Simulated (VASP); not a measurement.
Input of a VASP 6.6.1 run:

The input INCAR:

```
SYSTEM = In2Se3
  ALGO = Normal
  DIPOL = 0.5 0.5 0.589
  EDIFF = 1E-6
  ENCUT = 400
  GGA = RE
  GGA_COMPAT = .FALSE.
  IDIPOL = 3
  ISIF = 2
  ISMEAR = 0
  IVDW = 12
  LASPH = .TRUE.
  LCHARG = .TRUE.
  LDIPOL = .TRUE.
  LELF = .TRUE.
  LREAL = .FALSE.
  LVACPOTAV = .TRUE.
  LVHAR = .TRUE.
  LWAVE = .FALSE.
  NBANDS = 30
  NELM = 120
  NELMDL = -8
  PREC = Accurate
  SIGMA = 0.04
```

KPOINTS

```
k-points
0
G
  12 12 1
  0 0 0
```

Contents of POSCAR:

```
In2Se3
1.0
    4.0439145151      0.0000000000      0.0000000000
   -2.0219572575      3.5021327008      0.0000000000
    0.0000000000      0.0000000000     26.6000000000
Se In
3 2
Direct
    0.3333333333      0.6666666667      0.4586924478
    0.6666666667      0.3333333333      0.6013143380
    0.3333333333      0.6666666667      0.7145273213
    0.6666666667      0.3333333333      0.5064874482
    0.0000000000      0.0000000000      0.6641932280
```

Potentials or basis: VASP PAW PBE potentials, release 64 (Se, In_d).

Run with:

```console
$ cat potpaw_PBE.64/Se/POTCAR potpaw_PBE.64/In_d/POTCAR > POTCAR
$ mpirun -np 1 vasp_std > vasp.out
```

Question: Predict the dispersion energy per atom.

Answer: -0.487 eV.

Question: What does it give for the band gap on the k mesh?

Answer: 0.91 eV, indirect (least direct gap 0.97 eV).

Question: What does it give for the largest force?

Answer: 0.012 eV/Å.

Forces in eV/Å, atoms in the order of the input:
```
Se   0.000  0.000 -0.002
Se   0.000  0.000 -0.012
Se   0.000  0.000  0.007
In   0.000  0.000  0.003
In   0.000  0.000  0.004
```

Caveat: the PAW data sets were made with another functional, which shifts forces and pressure a little; spin-orbit coupling is left out, which moves the levels of the heavy elements.

The revPBE+D3(BJ) single point behind this (5 atoms in its input) needed 3.6 min of wall time on one MPI rank of Intel Xeon Platinum 8375C (Ice Lake). The host was shared, so the time is rough.
